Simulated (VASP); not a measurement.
# As (Fd-3m) in VASP: single point with PBEsol

Aim: the single point of As with PBEsol.

Program: VASP 6.6.1. These are calculated values, not measurements. Logs are shortened: lines on timing, memory, paths and dates and some standing lists are left out, and cuts for length are marked.

### Step 1. The cell of the first run

The structure is cubic, space group Fd-3m (No. 227). The conventional cell has a = 6.014 Å, b = 6.014 Å, c = 6.014 Å, α = 90.00°, β = 90.00°, γ = 90.00°. Within 3.4 Å of As (site symmetry -43m) lie 4 As at 2.60 Å.

This isn't the form of As at room conditions, which is rhombohedral.

### Step 2. Single point, PBEsol

INCAR reads:

```
SYSTEM = As
ALGO = Normal
EDIFF = 1E-6
ENCUT = 500
GGA = PS
GGA_COMPAT = .FALSE.
ISIF = 2
ISMEAR = -1
LASPH = .TRUE.
LCHARG = .TRUE.
LELF = .TRUE.
LREAL = .FALSE.
LVHAR = .TRUE.
LWAVE = .FALSE.
NBANDS = 12
NELM = 120
PREC = Accurate
SIGMA = 0.1
```

KPOINTS reads:

```
k-points
0
G
  9 9 9
  0 0 0
```

POSCAR reads:

```
As
1.0
    0.0000000000      3.0070286961      3.0070286961
    3.0070286961      0.0000000000      3.0070286961
    3.0070286961      3.0070286961      0.0000000000
As
2
Direct
    0.1250000000      0.1250000000      0.1250000000
    0.8750000000      0.8750000000      0.8750000000
```

Potentials or basis: VASP PAW PBE potentials, release 64 (As).

Command:

```sh
$ cat potpaw_PBE.64/As/POTCAR > POTCAR
$ mpirun -np 1 vasp_std > vasp.out
```

OUTCAR:

```text
SYSTEM = As
   EDIFF = 1E-6
   ENCUT = 500
   GGA = PS
   ISIF = 2
   ISMEAR = -1
   LASPH = .TRUE.
   LREAL = .FALSE.
   NELM = 120
   PREC = Accurate

 ion  position               nearest neighbor table
   1  0.125  0.125  0.125-   2 2.60   2 2.60   2 2.60   2 2.60
   2  0.875  0.875  0.875-   1 2.60   1 2.60   1 2.60   1 2.60

  LATTYP: Found a face centered cubic cell.
 ALAT       =     6.0140573922

  Lattice vectors:

 A1 = (   0.0000000000,   3.0070286961,   3.0070286961)
 A2 = (   3.0070286961,   0.0000000000,   3.0070286961)
 A3 = (   3.0070286961,   3.0070286961,   0.0000000000)

Analysis of symmetry for initial positions (statically):
=====================================================================
 Subroutine PRICEL returns:
 Original cell was already a primitive cell.

 Routine SETGRP: Setting up the symmetry group for a
 face centered cubic supercell.

 Subroutine GETGRP returns: Found 48 space group operations
 (whereof 12 operations were pure point group operations)
 out of a pool of 48 trial point group operations.

The static configuration has the point symmetry D_3d.
 The point group associated with its full space group is O_h .

Analysis of symmetry for dynamics (positions and initial velocities):
=====================================================================
 Subroutine PRICEL returns:
 Original cell was already a primitive cell.

 Routine SETGRP: Setting up the symmetry group for a
 face centered cubic supercell.

 Subroutine GETGRP returns: Found 48 space group operations
 (whereof 12 operations were pure point group operations)
 out of a pool of 48 trial point group operations.

The dynamic configuration has the point symmetry D_3d.
 The point group associated with its full space group is O_h .

 Subroutine INISYM returns: Found 48 space group operations
 (whereof 12 operations are pure point group operations),
 and found     1 'primitive' translations

----------------------------------------------------------------------------------------

                                     Primitive cell

  volume of cell :      54.3804

  direct lattice vectors                    reciprocal lattice vectors
     0.000000000  3.007028696  3.007028696    -0.166277096  0.166277096  0.166277096
     3.007028696  0.000000000  3.007028696     0.166277096 -0.166277096  0.166277096
     3.007028696  3.007028696  0.000000000     0.166277096  0.166277096 -0.166277096

  length of vectors
     4.252580764  4.252580764  4.252580764     0.288000379  0.288000379  0.288000379

  position of ions in fractional coordinates (direct lattice)
     0.125000000  0.125000000  0.125000000
     0.875000000  0.875000000  0.875000000

  ion indices of the primitive-cell ions
   primitive index   ion index
                 1           1
                 2           2

----------------------------------------------------------------------------------------

 KPOINTS: k-points

Automatic generation of k-mesh.
 Grid dimensions read from file:
 generate k-points for:    9    9    9

 Generating k-lattice:

  Cartesian coordinates                     Fractional coordinates (reciprocal lattice)
    -0.018475233  0.018475233  0.018475233     0.111111111  0.000000000  0.000000000
     0.018475233 -0.018475233  0.018475233     0.000000000  0.111111111  0.000000000
     0.018475233  0.018475233 -0.018475233     0.000000000  0.000000000  0.111111111

  Length of vectors
     0.032000042  0.032000042  0.032000042

  Shift w.r.t. Gamma in fractional coordinates (k-lattice)
     0.000000000  0.000000000  0.000000000

 Subroutine IBZKPT returns following result:
 ===========================================

 Found     35 irreducible k-points:

 Following reciprocal coordinates:
            Coordinates               Weight
  0.000000  0.000000  0.000000      1.000000
  0.111111  0.000000  0.000000      8.000000
  0.222222  0.000000  0.000000      8.000000
  0.333333  0.000000  0.000000      8.000000
  0.444444  0.000000  0.000000      8.000000
  0.111111  0.111111  0.000000      6.000000
[... 16 lines left out ...]
 -0.333333  0.333333  0.000000     12.000000
  0.444444  0.444444  0.000000      6.000000
 [... further k-points ...]
   k-points           NKPTS =     35   k-points in BZ     NKDIM =     35   number of bands    NBANDS=     12
   number of dos      NEDOS =    301   number of ions     NIONS =      2
   total plane-waves  NPLWV =  32768
   dimension x,y,z NGX =    32 NGY =   32 NGZ =   32
   dimension x,y,z NGXF=    64 NGYF=   64 NGZF=   64
   ions per type =               2
   NGX,Y,Z   is equivalent  to a cutoff of  12.51, 12.51, 12.51 a.u.
   NGXF,Y,Z  is equivalent  to a cutoff of  25.02, 25.02, 25.02 a.u.
 SYSTEM =  As
   PREC   = accura    normal or accurate (medium, high low for compatibility)
   ISTART =      0    job   : 0-new  1-cont  2-samecut
   ICHARG =      2    charge: 1-file 2-atom 10-const
   ISPIN  =      1    spin polarized calculation?
   LNONCOLLINEAR =      F non collinear calculations
   LSORBIT =      F    spin-orbit coupling
   LASPH  =      T    aspherical Exc in radial PAW
   ENCUT  =  500.0 eV  36.75 Ry    6.06 a.u.   7.75  7.75  7.75*2*pi/ulx,y,z
   NELM   =    120;   NELMIN=  2; NELMDL= -5     # of ELM steps
   EDIFF  = 0.1E-05   stopping-criterion for ELM
   LREAL  =      F    real-space projection
   EDIFFG = 0.1E-04   stopping-criterion for IOM
   NSW    =      0    number of steps for IOM
   IBRION =     -1    ionic relax: 0-MD 1-quasi-New 2-CG
   NFREE  =      0    steps in history (QN), initial steepest desc. (CG)
   ISIF   =      2    stress and relaxation
   ISYM   =      2    0-nonsym 1-usesym 2-fastsym
   POTIM  = 0.5000    time-step for ionic-motion
   TEBEG  =    0.0;   TEEND  =   0.0 temperature during run
   PSTRESS=    0.0 pullay stress
   NELECT =      10.0000    total number of electrons
   NUPDOWN=      -1.0000    fix difference up-down
   EMIN   =  10.00;   EMAX   =-10.00  energy-range for DOS
   EFERMI =   0.00;   METHOD = LEGACY
   ISMEAR =    -1;   SIGMA  =   0.10  broadening in eV -4-tet -1-fermi 0-gaus
   EFERMI_NEDOS =   21; number of points for ismear=-14 and -15
   IALGO  =     38    algorithm
   IMIX   =      4    mixing-type and parameters
     AMIX     =   0.40;   BMIX     =  1.00
     AMIX_MAG =   1.60;   BMIX_MAG =  1.00
  volume/ion in A,a.u.               =      27.19       183.49
  Fermi-wavevector in a.u.,A,eV,Ry     =   0.930952  1.759244 11.791782  0.866672
  Thomas-Fermi vector in A             =   2.057394
   LORBIT       =      0    0 simple, 1 ext, 2 COOP (PROOUT), +10 PAW based schemes
   GGA     = PS    functional components
   LHFCALC =     F    Hartree Fock is set to
   AEXX    =    0.0000 exact exchange contribution
   IVDW    =     0    specifies the selected vdW correction
   LEPSILON=     F    determine dielectric tensor
   LRPA    =     F    only Hartree local field effects (RPA)
 non-spin polarized calculation
  energy-cutoff  :      500.00
  volume of cell :       54.38
 maximum number of plane-waves:      1411
   NGX = 15   NGY = 15   NGZ = 15

 number of electron      10.0000001 magnetization

 Free energy of the ion-electron system (eV)
  ---------------------------------------------------
  ext. energy  EPLUGINS =         0.00000000
  ---------------------------------------------------
  free energy    TOTEN  =        -9.44785378 eV

  energy without entropy =       -9.39533791  energy(sigma->0) =       -9.42159585

 E-fermi :   3.1556     XC(G=0):  -8.9509

 val. band max:        3.1383551579   @ k =  -0.4444   0.4444   0.1111
 cond. band min:       3.1567239160   @ k =   0.4444   0.3333   0.0000
 fundamental gap:      0.0183687581
 Fermi energy:         3.1555680918

 k-point     1 :       0.0000    0.0000    0.0000
  band No.  band energies     occupation
      1     -10.7833      2.00000
      2      -2.5517      2.00000
      3       1.0309      2.00000
      4       1.0309      2.00000
      5       1.0309      2.00000
      6       3.8153      0.00273
      7       3.8153      0.00273
      8       3.8153      0.00273
      9       7.9245      0.00000
     10      11.1012      0.00000
     11      11.1012      0.00000
     12      12.8501      0.00000

 k-point     2 :       0.1111    0.0000    0.0000
  band No.  band energies     occupation
      1     -10.6709      2.00000
      2      -3.0974      2.00000
      3       0.8632      2.00000
      4       0.8632      2.00000
      5       1.1003      2.00000
      6       4.0598      0.00024
      7       4.0598      0.00024
      8       4.0924      0.00017
      9       8.4890      0.00000
     10      10.6145      0.00000
     11      10.6145      0.00000
     12      12.3595      0.00000

 k-point     3 :       0.2222    0.0000    0.0000
  band No.  band energies     occupation
      1     -10.3470      2.00000
      2      -4.2430      2.00000
      3       0.5288      2.00000
      4       0.5288      2.00000
      5       0.9569      2.00000
      6       4.5477      0.00000
      7       4.5477      0.00000
      8       5.1012      0.00000
      9       9.5165      0.00000
     10      10.2634      0.00000
     11      10.2634      0.00000
     12      12.0291      0.00000
[... 286 lines left out ...]
 k-point    23 :      -0.3333    0.3333    0.0000
  band No.  band energies     occupation
      1      -8.6594      2.00000
      2      -7.0846      2.00000
      3      -1.8912      2.00000
      4      -0.5351      2.00000
      5       2.5800      1.99369
      6       5.5656      0.00000
      7       6.5893      0.00000
      8       6.7205      0.00000
      9       8.6055      0.00000
     10      10.7092      0.00000
     11      12.6864      0.00000
     12      14.9623      0.00000

 k-point    24 :       0.4444    0.4444    0.0000
  band No.  band energies     occupation
      1      -8.4868      2.00000
      2      -7.3066      2.00000
      3      -1.0250      2.00000
      4      -1.0250      2.00000
      5       2.3713      1.99922
      6       2.6252      1.99010
      7       8.2848      0.00000
      8       8.2848      0.00000
      9      10.0037      0.00000
     10      11.5891      0.00000
     11      13.8943      0.00000
     12      13.8943      0.00000

 [... further k-points ...]

------------------------ aborting loop because EDIFF is reached ----------------------------------------

  FORCE on cell =-STRESS in cart. coord.  units (eV):
  Direction    XX          YY          ZZ          XY          YZ          ZX
  --------------------------------------------------------------------------------------
  -------------------------------------------------------------------------------------
  Total        0.0883583      0.0883583      0.0883583     -0.0000000      0.0000000     -0.0000000
  in kB        2.6032466      2.6032466      2.6032466     -0.0000000      0.0000000     -0.0000000
  external PRESSURE =       2.6032466 kB  Pullay stress =       0.0000000 kB

 VOLUME and BASIS-vectors are now :
 -----------------------------------------------------------------------------
  energy-cutoff  :      500.00
  volume of cell :       54.38
      direct lattice vectors                 reciprocal lattice vectors
     0.000000000  3.007028696  3.007028696    -0.166277096  0.166277096  0.166277096
     3.007028696  0.000000000  3.007028696     0.166277096 -0.166277096  0.166277096
     3.007028696  3.007028696  0.000000000     0.166277096  0.166277096 -0.166277096

 POSITION                                       TOTAL-FORCE (eV/Angst)
 -----------------------------------------------------------------------------------
      0.75176      0.75176      0.75176        -0.000000     -0.000000     -0.000000
      5.26230      5.26230      5.26230         0.000000      0.000000      0.000000
 -----------------------------------------------------------------------------------
    total drift:                                0.000000      0.000000     -0.000000

  FREE ENERGIE OF THE ION-ELECTRON SYSTEM (eV)
  ---------------------------------------------------
  free  energy   TOTEN  =        -9.4478537843 eV

  energy  without entropy=       -9.3953379071  energy(sigma->0) =       -9.42159585
```

Run time: 21 s. Hardware: 1 thread of Intel Xeon 8481C, shared host; peak memory 0.17 GiB.

What came out:

```yaml
Free_energy: -9.4479 eV
Pressure: 0.3 GPa
Band_gap_on_the_k_mesh: zero (bands 5 and 6 overlap by 1.26 eV)
```

Caveat: the PAW data sets were made with another functional, which shifts forces and pressure a little.
